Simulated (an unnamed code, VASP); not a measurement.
## One calculation of CaO, two programs

```
CELL_PARAMETERS angstrom
3.13867 0.00000 0.00000
-1.56933 2.71817 0.00000
0.00000 0.00000 5.90081
ATOMIC_POSITIONS crystal
Ca 0.00000 0.00000 0.00000
Ca 0.00000 0.00000 0.50000
O 0.33333 0.66667 0.25000
O 0.66667 0.33333 0.75000
```

Change from the starting cell: epitaxial_xy strain -5.5%.

Alike in both runs: task single point; functional PBE; k mesh 12 × 12 × 4; occupations fermi-dirac, width 0.02 eV; no spin polarisation.

|  | VASP | unnamed code |
| --- | --- | --- |
| version | VASP 6.6.1 | unnamed code |
| potentials or method | VASP PAW PBE potentials, release 64 (Ca_sv, O) | plane waves, PAW |
| plane-wave cutoff (eV) | 520 | 420 |
| valence electrons in the cell | 32 | 32 |

The unnamed code gave:

* gap on the k mesh at the Fermi level (eV): 3.55
* pressure (GPa): 15.3
* traceless stress, the component that is largest in VASP (GPa): -12.01

What did VASP give for the same quantities?

gap on the k mesh at the Fermi level (eV): 3.53; pressure (GPa): 16.2; traceless stress, the component that is largest in VASP (GPa): -11.83.

The functional is the same, so the differences come from potentials, cutoffs and numerics.
